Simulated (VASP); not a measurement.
A run of VASP 6.6.1 is set up as follows.

The input INCAR:

```
SYSTEM = PrWCl2
  ALGO = Normal
  EDIFF = 1E-7
  EDIFFG = -0.01
  ENCUT = 500
  GGA = PE
  GGA_COMPAT = .False.
  IBRION = 2
  ISIF = 3
  ISMEAR = 0
  LASPH = .True.
  LCHARG = .False.
  LMAXMIX = 6
  LREAL = .False.
  LWAVE = .False.
  NELM = 200
  NELMIN = 4
  NSW = 100
  PREC = Accurate
  SIGMA = 0.1
```

KPOINTS

```
k-points
0
Gamma
  12 12 10
  0 0 0
```

The input POSCAR:

```
PrWCl2
1.0
    4.7502393192      0.0000000000      0.0000000000
   -2.3751196596      4.1138279245      0.0000000000
    0.0000000000      0.0000000000      5.3933339397
Pr W Cl
1 1 2
Direct
    0.0000000000      0.0000000000      0.0000000000
    0.0000000000      0.0000000000      0.5000000000
    0.3333333333      0.6666666667      0.5000000000
    0.6666666667      0.3333333333      0.5000000000
```

Potentials or basis: VASP PAW PBE potentials, release 64 (Pr_3, W_sv, Cl), 4f in core.

Run with:

```bash
$ cat potpaw_PBE.64/Pr_3/POTCAR potpaw_PBE.64/W_sv/POTCAR potpaw_PBE.64/Cl/POTCAR > POTCAR
$ mpirun -np 1 vasp_std > vasp.out
```

(1) What does it give for the space group after relaxing (to 0.1 Å)?

(2) Predict the band gap on the k mesh.

Answers

(1) P6/mmm (No. 191).

(2) zero (an odd number of electrons rules out a gap without spin polarisation).

Caveat: spin-orbit coupling is left out, which moves the levels of the heavy elements; the 4f electrons are frozen in the core, so they carry no moment and show no levels; an odd number of electrons without spin polarisation forces a metal; a magnetic or distorted state may lie lower; the run has no spin polarisation.

Cost: the PBE cell relaxation behind this (4 atoms in its input) took 9.3 min of wall time on one MPI rank of AMD EPYC 9R45 (Zen 5). The host was shared, so the time is rough.
